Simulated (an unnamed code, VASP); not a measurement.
# GaN in VASP and in the unnamed code

File INCAR:

```
SYSTEM = GaN
PREC = Accurate
ENCUT = 600
EDIFF = 1E-6
ISMEAR = 0
SIGMA = 0.1
LREAL = .False.
LASPH = .True.
NELM = 120
ALGO = Normal
ISIF = 2
LWAVE = .False.
LCHARG = .False.
NBANDS = 16
GGA_COMPAT = .False.
```

Contents of KPOINTS:

```
Automatic mesh
0
Gamma
  8 8 8
  0 0 0
```

Contents of POSCAR:

```
GaN
1.0
    0.0000000000      2.2500000000      2.2500000000
    2.2500000000      0.0000000000      2.2500000000
    2.2500000000      2.2500000000      0.0000000000
Ga N
1 1
Direct
    0.0000000000      0.0000000000      0.0000000000
    0.2500000000      0.2500000000      0.2500000000
```

Input for the unnamed code:

```yaml
crystal:
  lattice:
    - [0.0, 2.25, 2.25]
    - [2.25, 0.0, 2.25]
    - [2.25, 2.25, 0.0]
  atoms:
    - { symbol: Ga, position: [0.0, 0.0, 0.0] }
    - { symbol: "N", position: [0.25, 0.25, 0.25] }
basis:
  ecutwfc: 420
kpoints:
  mp_grid: { grid: [8, 8, 8] }
hamiltonian:
  xc: lda
  pseudopotentials: { kind: paw, paw: { folder: soft_1 } }
scf:
  occupations: { method: gaussian, width: 0.1 }
output:
  forces: true
  stress: true
  eigenvalues: true
```

Alike in both runs: task single point; functional LDA; k mesh 8 × 8 × 8; occupations gaussian, width 0.1 eV; no spin polarisation.

|  | VASP | unnamed code |
| --- | --- | --- |
| version | VASP 6.6.1 | unnamed code |
| potentials or method | VASP PAW LDA potentials, release 64 (Ga_d, N), cutoff 600 eV | scalar-relativistic, plane waves, PAW |
| valence electrons in the cell | 18 | 18 |

|  | VASP | unnamed code | unnamed code less VASP |
| --- | --- | --- | --- |
| gap on the k mesh at the Fermi level (eV) | 1.78 | 1.77 | -0.011 |
| least direct gap on the mesh (eV) | 1.78 | 1.77 | -0.011 |
| pressure (GPa) | -4.8 | -5.7 | -0.93 |

LDA's correlation is that of Perdew and Zunger in VASP and of Perdew and Wang (1992) in the unnamed code.

Run times:

|  | VASP | unnamed code |
| --- | --- | --- |
| wall time | not given | 0.49 s |
| run on | 1 core | 4 threads |
| processor | Intel Xeon 8259CL | Intel Xeon Gold 6455B (Sapphire Rapids) |
| launch command | `mpirun -np 1 vasp_std > vasp.out` | `dft run input.yaml --threads 4 --pin off --max-ram 10240MiB --backend cpu --events-out ev --progress --plain --runs-dir out` |

Each run was timed once on a host shared with other jobs, which can slow it. A time includes anything else that the run computed. The unnamed code was a development build.
